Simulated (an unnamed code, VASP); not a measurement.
# Ag: VASP beside the unnamed code

The input POSCAR:

```
Ag
1.0
    0.0000000000      1.9818070000      2.0124535000
    1.9818070000      0.0000000000      2.0124535000
    1.9818070000      1.9818070000      0.0000000000
Ag
1
Direct
    0.0000000000      0.0000000000      0.0000000000
```

The input INCAR.step1:

```
SYSTEM = Ag
  PREC = Accurate
  ENCUT = 520
  ISMEAR = 0
  SIGMA = 0.15
  LREAL = .False.
  LASPH = .True.
  NELM = 100
  NBANDS = 12
  GGA = PE
  ALGO = Normal
  EDIFF = 1E-4
  LWAVE = .True.
  LCHARG = .False.
```

The input INCAR.step2:

```
SYSTEM = Ag
  PREC = Accurate
  ENCUT = 520
  EDIFF = 1E-6
  ISMEAR = 0
  SIGMA = 0.15
  LREAL = .False.
  LASPH = .True.
  NELM = 100
  ALGO = Normal
  ISIF = 2
  LWAVE = .False.
  LCHARG = .False.
  METAGGA = R2SCAN
  LMIXTAU = .True.
  NBANDS = 12
  ISTART = 1
```

The input KPOINTS:

```
regular mesh
0
Gamma
  20 20 20
  0 0 0
```

Input for the unnamed code:

```yaml
crystal:
  lattice:
    - [0.0, 1.981807, 2.0124535]
    - [1.981807, 0.0, 2.0124535]
    - [1.981807, 1.981807, 0.0]
  atoms:
    - { symbol: Ag, position: [0.0, 0.0, 0.0] }
basis:
  ecutwfc: 500
kpoints:
  mp_grid: { grid: [20, 20, 20] }
hamiltonian:
  xc: r2scan
scf:
  occupations: { method: gaussian, width: 0.15 }
output:
  forces: true
  stress: true
  eigenvalues: true
```

Change from the starting cell: strain -0.030 along x and y, -0.015 along z, atoms carried along.

Alike in both runs: task single point; functional r2SCAN; k mesh 20 × 20 × 20; occupations gaussian, width 0.15 eV; no spin polarisation.

|  | VASP | unnamed code |
| --- | --- | --- |
| version | VASP 6.6.1 | unnamed code |
| potentials or method | VASP PAW PBE potentials, release 64 (Ag) | scalar-relativistic, plane waves, PAW |
| plane-wave cutoff (eV) | 520 | 500 |
| valence electrons in the cell | 11 | 19 |

|  | VASP | unnamed code | unnamed code less VASP |
| --- | --- | --- | --- |
| gap on the k mesh at the Fermi level (eV) | none | none | - |
| pressure (GPa) | 12.3 | 12.0 | -0.33 |
| traceless stress, the component that is largest in VASP (GPa) | -0.56 | -0.55 | +0.010 |

VASP's potentials were made for PBE, not for r2SCAN. A gap of «none» marks a metal or a gap that the smearing closes. VASP's potentials hold 11 valence electrons a cell and the unnamed code's 19, so a difference there can come from the potentials and not from the codes.

Cost of the runs:

|  | VASP | unnamed code |
| --- | --- | --- |
| wall time | not given | 16 s |
| run on | 1 core | 1 thread |
| processor | Intel Xeon Platinum 8259CL (Skylake/Cascade Lake) | Intel Xeon Platinum 8488C (Sapphire Rapids) |
| launch command | `mpirun -np 1 vasp_std > vasp.out` | `dft run input.yaml --threads 1 --pin off --max-ram 2560MiB --backend cpu --events-out ev --progress --plain --runs-dir out` |

Each run was timed once on a shared host, so it is rough. A run may also have computed things that aren't shown. The unnamed code was a development build. These times show the scale of the cost.
